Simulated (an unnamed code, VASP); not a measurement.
One calculation of Zr3O, two programs

```
CELL_PARAMETERS angstrom
5.58350 0.00000 0.00000
-2.79175 4.83545 0.00000
0.00000 0.00000 5.16820
ATOMIC_POSITIONS crystal
Zr 0.34059 0.00000 0.00000
Zr 0.34059 0.34059 0.50000
Zr 0.00000 0.34059 0.00000
Zr 0.65941 0.00000 0.50000
Zr 0.65941 0.65941 0.00000
Zr 0.00000 0.65941 0.50000
O 0.33333 0.66667 0.25000
O 0.66667 0.33333 0.75000
```

Alike in both runs: functional PBEsol; k mesh 6 × 6 × 8; occupations fermi-dirac, width 0.15 eV; no spin polarisation.

The unnamed code relaxed the structure, and its values are those at the end. VASP's run is a single point on that final structure, the one shown.

```csv
,VASP,unnamed code
version,VASP 6.6.1,unnamed code
potentials or method,"VASP PAW PBE potentials, release 64 (Zr_sv, O)","scalar-relativistic, plane waves, PAW"
plane-wave cutoff (eV),520,420
valence electrons in the cell,84,84
```

|  | VASP | unnamed code | unnamed code less VASP |
| --- | --- | --- | --- |
| gap on the k mesh at the Fermi level (eV) | none | none | - |
| pressure (GPa) | 0.2 | 0.0 | -0.21 |
| rms of the force components (eV/Å) | 0.007 | 0.000 | -0.0074 |

VASP's potentials were made for PBE, not for PBEsol. A gap of «none» marks a metal or a gap that the smearing closes.

Time and hardware:

- unnamed code: 34 s of wall time on 4 threads of an Arm Neoverse V2, started by `dft run input.yaml --threads 4 --pin off --max-ram 12288MiB --backend cpu --events-out ev --progress --plain --runs-dir out`.

Each time is that of a single run on a host shared with other jobs, which can slow it. The unnamed code's time covers its whole relaxation, of 6 steps. The unnamed code was a development build.
